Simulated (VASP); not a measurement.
Input of a VASP 6.6.1 run:

The input INCAR:

```
SYSTEM = Li4NbO5
ALGO     = Normal         ! electronic algorithm
EDIFF    = 1E-6           ! SCF threshold, eV
ENCUT    = 650            ! plane-wave cutoff, eV
GGA      = PE             ! functional
GGA_COMPAT= .FALSE.      
ISIF     = 2              ! what is computed and relaxed
ISMEAR   = 0              ! smearing method
LASPH    = .TRUE.         ! aspherical terms in the spheres
LCHARG   = .FALSE.        ! write CHGCAR
LREAL    = .FALSE.        ! projectors in reciprocal space
LWAVE    = .FALSE.        ! write WAVECAR
NBANDS   = 38             ! bands
NELECT   = 57.0         
NELM     = 120            ! most SCF steps
PREC     = Accurate       ! precision mode
SIGMA    = 0.05           ! smearing width, eV
```

File KPOINTS:

```
k-points
0
G
  8 8 8
  0 0 0
```

POSCAR

```
Li4NbO5
1.0
   -3.8511876478      3.8511876478      1.6478617650
    3.8511876478     -3.8511876478      1.6478617650
    3.8511876478      3.8511876478     -1.6478617650
Li Nb O
4 1 5
Direct
    0.3340188153      0.1578391986      0.4918580139
    0.8421608014      0.3340188153      0.1761796167
    0.1578391986      0.6659811847      0.8238203833
    0.6659811847      0.8421608014      0.5081419861
    0.0000000000      0.0000000000      0.0000000000
    0.7594283594      0.0788716348      0.8382999942
    0.9211283652      0.7594283594      0.6805567246
    0.0788716348      0.2405716406      0.3194432754
    0.2405716406      0.9211283652      0.1617000058
    0.8816940608     -0.4659811847     -0.5842871239
```

Potentials or basis: VASP PAW PBE potentials, release 64 (Li_sv, Nb_sv, O).

The run is started by

```console
$ cat potpaw_PBE.64/Li_sv/POTCAR potpaw_PBE.64/Nb_sv/POTCAR potpaw_PBE.64/O/POTCAR > POTCAR
$ mpirun -np 1 vasp_std > vasp.out
```

(1) What does it give for the largest force?

Answers

(1) 7.040 eV/Å.

Caveat: the cell carries a net charge on a neutralising background, which shifts energy and pressure; an odd number of electrons without spin polarisation forces a metal; a magnetic or distorted state may lie lower.

The PBE single point behind this (10 atoms in its input) needed 43 min on one MPI rank of Intel Xeon 8259CL. The host was shared with other jobs.
